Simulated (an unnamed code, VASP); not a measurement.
**Nb in VASP and in the unnamed code**

```xyz
1
Lattice="0.0000 2.2842 2.2842 2.2842 0.0000 2.2842 2.2842 2.2842 0.0000" Properties=species:S:1:pos:R:3 pbc="T T T"
Nb    0.0000    0.0000    0.0000
```

Change from the starting cell: strain +0.080 along x and y, +0.080 along z, atoms carried along.

Alike in both runs: task single point; functional PBEsol; k mesh 20 × 20 × 20; occupations gaussian, width 0.15 eV; no spin polarisation.

|  | VASP | unnamed code |
| --- | --- | --- |
| version | VASP 6.6.1 | unnamed code |
| potentials or method | VASP PAW PBE potentials, release 64 (Nb_sv) | scalar-relativistic, plane waves, PAW |
| plane-wave cutoff (eV) | 520 | 420 |
| valence electrons in the cell | 13 | 13 |

The unnamed code gave:

```
gap on the k mesh at the Fermi level (eV) : none
pressure (GPa)                            : -28.4
```

Q: Which values does VASP return?

A: gap on the k mesh at the Fermi level (eV): none; pressure (GPa): -28.6.

VASP's potentials were made for PBE, not for PBEsol. A gap of «none» marks a metal or a gap that the smearing closes. Both programs put the cell under strong tension, so it lies far from rest at this level.

Run times:

- unnamed code: 1.9 s of wall time on 1 thread (processor not recorded), started by `dft run input.yaml --threads 1 --pin off --max-ram 1228MiB --backend cpu --events-out ev --progress --plain --runs-dir out`.

Each time is that of a single run on a shared host, so it is rough. A run may also have computed things that aren't shown. The unnamed code was a development build. These times show the scale of the cost.
